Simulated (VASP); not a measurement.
Here is a VASP 6.6.1 calculation.

File POSCAR:

```
Si
1.0
    2.7154700000     -2.7154700000      0.0000000000
    2.7154700000      0.0000000000     -2.7154700000
    9.5041450000      3.3943375000      3.3943375000
Si
6
Direct
    0.2604416667      0.2604416667      0.5416333333
    0.8437750000     -0.1562250000      0.2083000000
   -0.3228916667     -0.3228916667      0.8749666667
    0.0729416667      0.0729416667      0.7916333333
    0.6562750000      0.6562750000      0.4583000000
    0.2396083333      0.2396083333      0.1249666667
```

File INCAR.step1:

```
SYSTEM = Si
  PREC = Accurate
  ENCUT = 520
  ISMEAR = 0
  SIGMA = 0.05
  LREAL = .False.
  LASPH = .True.
  NELM = 60
  NBANDS = 21
  GGA = PE
  ALGO = Normal
  EDIFF = 1E-4
  LWAVE = .True.
  LCHARG = .False.
```

The input INCAR.step2:

```
SYSTEM = Si
  PREC = Accurate
  ENCUT = 520
  EDIFF = 1E-6
  ISMEAR = 0
  SIGMA = 0.05
  LREAL = .False.
  LASPH = .True.
  NELM = 60
  ALGO = Normal
  ISIF = 2
  LWAVE = .False.
  LCHARG = .False.
  METAGGA = R2SCAN
  LMIXTAU = .True.
  NBANDS = 21
  ISTART = 1
```

Contents of KPOINTS:

```
Automatic mesh
0
Gamma
  8 8 3
  0 0 0
```

Potentials or basis: VASP PAW PBE potentials, release 64 (Si).

Command:

```sh
$ cat potpaw_PBE.64/Si/POTCAR > POTCAR
$ cp INCAR.step1 INCAR
$ mpirun -np 1 vasp_std > vasp.out
$ cp INCAR.step2 INCAR
$ mpirun -np 1 vasp_std > vasp.out
```

Q: Estimate the band gap on the k mesh.

A: Zero (bands 12 and 13 overlap by 1.54 eV).

Q: What does it give for the largest force?

A: 1.076 eV/Å.

Q: Estimate the pressure.

A: -1.3 GPa.

Forces on the atoms (eV/Å):
```
Si  -0.185 -0.059 -0.059
Si  -0.215  0.040  0.040
Si  -0.604  0.630  0.630
Si   0.215 -0.040 -0.040
Si   0.185  0.059  0.059
Si   0.604 -0.630 -0.630
```

Caveat: the cell differs from its parent crystal (the part above a cut slid along it); the PAW data sets were made with another functional, which shifts forces and pressure a little.

The r2SCAN single point behind this (6 atoms in its input) took 12 min on one MPI rank of virtual AMD Turin. The host was shared with other jobs.
